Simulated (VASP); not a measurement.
# MgCdO (Pmm2) in VASP: a series of runs

MgCdO is run at these levels: PBE; tasks: single point, relaxation of cell and atoms.

All numbers are computed with VASP 6.6.1; they aren't measurements. Logs are shortened: lines on timing, memory, paths and dates and some standing lists are left out, and cuts for length are marked.

## (1) The cell of the first run

Symmetry: Pmm2, No. 25, orthorhombic system. Conventional cell: a = 3.169 Å, b = 3.408 Å, c = 4.846 Å, α = 90.00°, β = 90.00°, γ = 90.00°. Within 2.6 Å of Mg (site symmetry mm2) lie 2 O at 1.93 Å. Within 3.1 Å of Cd (site symmetry mm2) lie 2 O at 2.33 Å. Within 2.6 Å of O (site symmetry mm2) lie 2 Mg at 1.93 Å and 2 Cd at 2.33 Å.

## (2) Single point, PBE

Input file INCAR:

```
SYSTEM = MgCdO
PREC = Accurate
ENCUT = 520
EDIFF = 1E-6
ISMEAR = 0
SIGMA = 0.1
LREAL = .FALSE.
LASPH = .TRUE.
NELM = 80
ALGO = Normal
ISIF = 2
LWAVE = .FALSE.
LCHARG = .FALSE.
GGA = PE
NBANDS = 17
```

Input file KPOINTS:

```
Automatic mesh
0
G
  6 6 4
  0 0 0
```

Input file POSCAR:

```
MgCdO
1.0
    3.1690169865      0.0000000000      0.0000000000
    0.0000000000      3.4077686340      0.0000000000
    0.0000000000      0.0000000000      4.8459043995
Mg Cd O
1 1 1
Direct
    0.0000000000      0.5000000000      0.4069238509
    0.5000000000      0.0000000000      0.9597992977
    0.5000000000      0.5000000000      0.6332768514
```

Potentials or basis: VASP PAW PBE potentials, release 64 (Mg, Cd, O).

Run with:

```sh
> cat potpaw_PBE.64/Mg/POTCAR potpaw_PBE.64/Cd/POTCAR potpaw_PBE.64/O/POTCAR > POTCAR
> mpirun -np 1 vasp_std > vasp.out
```

OUTCAR:

```text
SYSTEM = MgCdO
   PREC = Accurate
   ENCUT = 520
   EDIFF = 1E-6
   ISMEAR = 0
   LREAL = .FALSE.
   LASPH = .TRUE.
   NELM = 80
   ISIF = 2
   GGA = PE

 ion  position               nearest neighbor table
   1  0.000  0.500  0.407-   3 1.93   3 1.93   2 3.18   2 3.18   2 3.18   2 3.18   2 3.55   2 3.55
                             2 3.55   2 3.55
   2  0.500  0.000  0.960-   3 2.33   3 2.33   1 3.18   1 3.18   1 3.18   1 3.18   1 3.55   1 3.55
                             1 3.55   1 3.55
   3  0.500  0.500  0.633-   1 1.93   1 1.93   2 2.33   2 2.33

  LATTYP: Found a simple orthorhombic cell.
 ALAT       =     3.1690169865
 B/A-ratio  =     1.0753393398
 C/A-ratio  =     1.5291506546

  Lattice vectors:

 A1 = (   3.1690169865,   0.0000000000,   0.0000000000)
 A2 = (   0.0000000000,   3.4077686340,   0.0000000000)
 A3 = (   0.0000000000,   0.0000000000,   4.8459043995)

Analysis of symmetry for initial positions (statically):
=====================================================================
 Subroutine PRICEL returns:
 Original cell was already a primitive cell.

 Routine SETGRP: Setting up the symmetry group for a
 simple orthorhombic supercell.

 Subroutine GETGRP returns: Found  4 space group operations
 (whereof  4 operations were pure point group operations)
 out of a pool of  8 trial point group operations.

The static configuration has the point symmetry C_2v.

Analysis of symmetry for dynamics (positions and initial velocities):
=====================================================================
 Subroutine PRICEL returns:
 Original cell was already a primitive cell.

 Routine SETGRP: Setting up the symmetry group for a
 simple orthorhombic supercell.

 Subroutine GETGRP returns: Found  4 space group operations
 (whereof  4 operations were pure point group operations)
 out of a pool of  8 trial point group operations.

The dynamic configuration has the point symmetry C_2v.

 Subroutine INISYM returns: Found  4 space group operations
 (whereof  4 operations are pure point group operations),
 and found     1 'primitive' translations

----------------------------------------------------------------------------------------

                                     Primitive cell

  volume of cell :      52.3323

  direct lattice vectors                    reciprocal lattice vectors
     3.169016986  0.000000000  0.000000000     0.315555267  0.000000000  0.000000000
     0.000000000  3.407768634  0.000000000     0.000000000  0.293447152  0.000000000
     0.000000000  0.000000000  4.845904400     0.000000000  0.000000000  0.206359828
[... 84 lines left out ...]
   ENCUT  =  520.0 eV  38.22 Ry    6.18 a.u.   5.89  6.34  9.01*2*pi/ulx,y,z
   NELM   =     80;   NELMIN=  2; NELMDL= -5     # of ELM steps
   EDIFF  = 0.1E-05   stopping-criterion for ELM
   LREAL  =      F    real-space projection
   EDIFFG = 0.1E-04   stopping-criterion for IOM
   NSW    =      0    number of steps for IOM
   IBRION =     -1    ionic relax: 0-MD 1-quasi-New 2-CG
   NFREE  =      0    steps in history (QN), initial steepest desc. (CG)
   ISIF   =      2    stress and relaxation
   ISYM   =      2    0-nonsym 1-usesym 2-fastsym
   POTIM  = 0.5000    time-step for ionic-motion
   TEBEG  =    0.0;   TEEND  =   0.0 temperature during run
   PSTRESS=    0.0 pullay stress
   NELECT =      20.0000    total number of electrons
   NUPDOWN=      -1.0000    fix difference up-down
   EMIN   =  10.00;   EMAX   =-10.00  energy-range for DOS
   EFERMI =   0.00;   METHOD = LEGACY
   ISMEAR =     0;   SIGMA  =   0.10  broadening in eV -4-tet -1-fermi 0-gaus
   EFERMI_NEDOS =   21; number of points for ismear=-14 and -15
   IALGO  =     38    algorithm
   IMIX   =      4    mixing-type and parameters
     AMIX     =   0.40;   BMIX     =  1.00
     AMIX_MAG =   1.60;   BMIX_MAG =  1.00
  volume/ion in A,a.u.               =      17.44       117.72
  Fermi-wavevector in a.u.,A,eV,Ry     =   1.188033  2.245056 19.203552  1.411421
  Thomas-Fermi vector in A             =   2.324171
   LORBIT       =      0    0 simple, 1 ext, 2 COOP (PROOUT), +10 PAW based schemes
   GGA     = PE    functional components
   LHFCALC =     F    Hartree Fock is set to
   AEXX    =    0.0000 exact exchange contribution
   IVDW    =     0    specifies the selected vdW correction
   LEPSILON=     F    determine dielectric tensor
   LRPA    =     F    only Hartree local field effects (RPA)
 non-spin polarized calculation
 Gauss-broadening in eV      SIGMA  =   0.10
  energy-cutoff  :      520.00
  volume of cell :       52.33
 maximum number of plane-waves:      1440
 NGX is ok and might be reduce to    24
   NGX = 11   NGY = 13   NGZ = 19

 number of electron      19.9999996 magnetization

 Free energy of the ion-electron system (eV)
  ---------------------------------------------------
  ext. energy  EPLUGINS =         0.00000000
  ---------------------------------------------------
  free energy    TOTEN  =       -10.69094311 eV

  energy without entropy =      -10.68793546  energy(sigma->0) =      -10.68943928

 E-fermi :   2.3863     XC(G=0):  -9.7315

 val. band max:        2.3744527497   @ k =   0.5000   0.3333   0.0000
 cond. band min:       2.4033556242   @ k =   0.5000   0.1667   0.2500
 fundamental gap:      0.0289028745
 Fermi energy:         2.3862816933

 k-point     1 :       0.0000    0.0000    0.0000
  band No.  band energies     occupation
      1     -15.6725      2.00000
      2      -6.4064      2.00000
      3      -6.1221      2.00000
      4      -5.9446      2.00000
      5      -5.7292      2.00000
      6      -5.6110      2.00000
[... 457 lines left out ...]
      4      -5.9860      2.00000
      5      -5.9183      2.00000
      6      -5.5627      2.00000
[... 9 lines left out ...]
     16      12.3668      0.00000
     17      13.9967      0.00000

 [... further k-points ...]
[... 5 lines left out ...]
  --------------------------------------------------------------------------------------
  -------------------------------------------------------------------------------------
  Total        0.0582156      0.0071048      0.1098746      0.0000000      0.0000000      0.0000000
  in kB        1.7822973      0.2175178      3.3638641      0.0000000      0.0000000      0.0000000
  external PRESSURE =       1.7878930 kB  Pullay stress =       0.0000000 kB

 VOLUME and BASIS-vectors are now :
 -----------------------------------------------------------------------------
  energy-cutoff  :      520.00
  volume of cell :       52.33
      direct lattice vectors                 reciprocal lattice vectors
     3.169016986  0.000000000  0.000000000     0.315555267  0.000000000  0.000000000
     0.000000000  3.407768634  0.000000000     0.000000000  0.293447152  0.000000000
     0.000000000  0.000000000  4.845904400     0.000000000  0.000000000  0.206359828

 POSITION                                       TOTAL-FORCE (eV/Angst)
 -----------------------------------------------------------------------------------
      0.00000      1.70388      1.97191         0.000000      0.000000      0.004217
      1.58451      0.00000      4.65110         0.000000      0.000000      0.064405
      1.58451      1.70388      3.06880         0.000000      0.000000     -0.068622
 -----------------------------------------------------------------------------------
    total drift:                                0.000000     -0.000000      0.000771

  FREE ENERGIE OF THE ION-ELECTRON SYSTEM (eV)
  ---------------------------------------------------
  free  energy   TOTEN  =       -10.6909431101 eV

  energy  without entropy=      -10.6879354582  energy(sigma->0) =      -10.68943928
```

Run time: 38 s. Hardware: 1 thread of Intel Xeon Platinum 8259CL at 2.50GHz (Skylake/Cascade Lake), shared host; peak memory 0.19 GiB.

Results:

* Free energy: -10.6909 eV
* Pressure: 0.2 GPa
* Largest force: 0.069 eV/Å
* Band gap on the k mesh: zero (band 10 reaches 3.57 eV, above the bottom of band 11 at 1.70 eV)

Forces in eV/Å, atoms in the order of the input:
```
Mg   0.000  0.000  0.004
Cd   0.000  0.000  0.064
O    0.000  0.000 -0.069
```

## (3) Relaxation of cell and atoms, PBE

Input file INCAR:

```
SYSTEM = MgCdO
PREC = Accurate
ENCUT = 600
EDIFF = 1E-6
ISMEAR = 0
SIGMA = 0.1
LREAL = .False.
LASPH = .True.
NELM = 100
ALGO = Normal
ISIF = 3
LWAVE = .False.
LCHARG = .False.
GGA = PE
IBRION = 2
NSW = 100
EDIFFG = -0.01
LUSENCCL = .False.
```

Input file KPOINTS:

```
regular mesh
0
Gamma
  14 14 10
  0 0 0
```

POSCAR is that of step 2.

Potentials or basis: VASP PAW PBE potentials, release 64 (Mg, Cd, O).

Run with:

```sh
> cat potpaw_PBE.64/Mg/POTCAR potpaw_PBE.64/Cd/POTCAR potpaw_PBE.64/O/POTCAR > POTCAR
> mpirun -np 1 vasp_std > vasp.out
```

Wall time 19 min (1 × NVIDIA H100 80GB with 1 thread of AMD EPYC 7R13 (Zen 3), shared host); peak memory 1.6 GiB.

The run converged. Its results:

- Free energy: -10.6981 eV
- Relaxed volume: 17.43 Å³/atom
- Relaxed cell: a = 3.171 Å, b = 3.407 Å, c = 4.839 Å, α = 90.00°, β = 90.00°, γ = 90.00°
- Space group after relaxing (to 0.05 Å): Pmm2 (No. 25)
- Energy gained by relaxing: 0.1 meV/atom
- Ionic steps: 4
- Pressure after relaxing: 0.0 GPa
- Largest force after relaxing: 0.005 eV/Å
- Band gap on the k mesh: zero (band 10 reaches 3.58 eV, above the bottom of band 11 at 1.70 eV)

Forces in eV/Å, atoms in the order of the input:
```
Mg   0.000  0.000 -0.005
Cd   0.000  0.000  0.005
O    0.000  0.000 -0.001
```

Stress tensor (GPa, compression positive):
```
 0.09  0.00  0.00
 0.00 -0.01  0.00
 0.00  0.00 -0.01
```

The path:
```
step  energy change (eV)  largest force (eV/Å)  pressure (GPa)  volume (Å³)
   1              0.0000                0.0486           -0.09        52.33
   2             -0.0001                0.0201            0.05        52.26
   3             -0.0001                0.0186            0.07        52.25
   4             -0.0002                0.0055            0.02        52.28
```

Final structure:
```cif
data_structure
_symmetry_space_group_name_H-M 'P 1'
_symmetry_Int_Tables_number 1
_cell_length_a 3.1706
_cell_length_b 3.4072
_cell_length_c 4.8394
_cell_angle_alpha 90.000
_cell_angle_beta 90.000
_cell_angle_gamma 90.000
_cell_volume 52.28
loop_
_atom_site_label
_atom_site_type_symbol
_atom_site_fract_x
_atom_site_fract_y
_atom_site_fract_z
_atom_site_occupancy
Mg1 Mg 0.00000 0.50000 0.40714 1
Cd1 Cd 0.50000 0.00000 0.96041 1
O1 O 0.50000 0.50000 0.63246 1
```

Levels at points of the mesh, in eV from the Fermi level:
```tsv
k point	band 8	band 9	band 10	band 11	band 12	band 13
(0.00, 0.00, 0.00)	-4.35	-2.99	-2.68	2.91	4.10	7.56
(0.50, 0.00, 0.00)	-3.72	-2.41	-1.42	-0.49	4.42	7.08
(0.00, 0.50, 0.00)	-3.68	-2.82	-0.96	-0.81	3.41	6.34
(0.50, 0.50, 0.00)	-4.08	-3.23	0.03	2.40	2.43	3.86
(0.00, 0.00, 0.50)	-2.95	-2.53	-1.75	-0.42	6.95	8.04
(0.50, 0.00, 0.50)	-4.35	-2.29	-1.29	0.45	3.83	4.05
(0.00, 0.50, 0.50)	-4.76	-2.83	-2.48	1.21	3.63	5.21
(0.50, 0.50, 0.50)	-4.07	-3.86	1.07	1.48	2.98	3.53
```

## (4) Single point, PBE

Input file INCAR:

```
SYSTEM = MgCdO
PREC = Accurate
ENCUT = 600
EDIFF = 1E-6
ISMEAR = 0
SIGMA = 0.1
LREAL = .FALSE.
LASPH = .TRUE.
NELM = 120
ALGO = Normal
ISIF = 2
LWAVE = .FALSE.
LCHARG = .FALSE.
GGA = PE
NBANDS = 25
GGA_COMPAT = .FALSE.
```

Input file KPOINTS:

```
Automatic mesh
0
G
  6 6 4
  0 0 0
```

POSCAR is that of step 3.

Potentials or basis: VASP PAW PBE potentials, release 64 (Mg_sv, Cd_sv_GW, O).

Run with:

```sh
> cat potpaw_PBE.64/Mg_sv/POTCAR potpaw_PBE.64/Cd_sv_GW/POTCAR potpaw_PBE.64/O/POTCAR > POTCAR
> mpirun -np 1 vasp_std > vasp.out
```

Run time: 44 s. Hardware: 1 thread of AMD EPYC 9R45 (Zen 5), shared host; peak memory 0.22 GiB.

The run converged. Its results:

```yaml
Free_energy: -10.7648 eV
Pressure: -0.3 GPa
Largest_force: 0.044 eV/Å
Band_gap_on_the_k_mesh: zero (band 18 reaches 4.95 eV, above the bottom of band 19 at 3.10 eV)
```

Forces in eV/Å, atoms in the order of the input:
```
Mg   0.000  0.000 -0.044
Cd   0.000  0.000  0.009
O    0.000  0.000  0.035
```

Stress tensor (GPa, compression positive):
```
-0.04  0.00  0.00
 0.00 -0.78  0.00
 0.00  0.00 -0.19
```

Levels at points of the mesh, in eV from the Fermi level:
```csv
k point,band 15,band 16,band 17,band 18,band 19,band 20,band 21,band 22
"(0.00, 0.00, 0.00)",-5.32,-4.24,-2.87,-2.57,3.00,4.20,7.66,9.30
"(0.50, 0.00, 0.00)",-5.20,-3.61,-2.31,-1.29,-0.37,4.51,7.18,7.31
"(0.00, 0.50, 0.00)",-5.43,-3.57,-2.71,-0.85,-0.67,3.51,6.41,8.02
"(0.50, 0.50, 0.00)",-4.20,-3.97,-3.13,0.15,2.52,2.56,3.99,6.38
"(0.00, 0.00, 0.50)",-6.48,-2.84,-2.43,-1.64,-0.32,7.05,8.12,9.08
"(0.50, 0.00, 0.50)",-4.73,-4.23,-2.19,-1.15,0.56,3.93,4.15,10.47
"(0.00, 0.50, 0.50)",-5.09,-4.63,-2.71,-2.35,1.33,3.72,5.30,10.41
"(0.50, 0.50, 0.50)",-4.23,-3.97,-3.75,1.18,1.60,3.09,3.67,4.25
```

Caveat: the cutoff is under 1.25 times the usual one of these potentials, so pressure, stress and relaxed cells hold a basis-set (Pulay) error.

## (5) Overview

| task | potentials or basis | cell | k mesh | cutoff (eV) | second run | gap on the mesh (eV) | pressure (GPa) | largest force (eV/Å) |
| --- | --- | --- | --- | --- | --- | --- | --- | --- |
| single point | VASP PAW PBE potentials, release 64 (Mg, Cd, O) | as given | 6 × 6 × 4 | 520 | - | none | 0.2 | 0.07 |
| relaxation of cell and atoms | VASP PAW PBE potentials, release 64 (Mg, Cd, O) | relaxed | 14 × 14 × 10 | 600 | - | none | 0.0 | 0.01 |
| single point | VASP PAW PBE potentials, release 64 (Mg_sv, Cd_sv_GW, O) | as given | 6 × 6 × 4 | 600 | valence_matched | none | -0.3 | 0.04 |

Alike in all rows: level PBE; no spin polarisation; smearing gaussian 0.1 eV.

Caveats: the cutoff is under 1.25 times the usual one of these potentials, so pressure, stress and relaxed cells hold a basis-set (Pulay) error (some runs).

Total energies depend on the potentials used, so only differences within one code and one set of settings carry meaning.
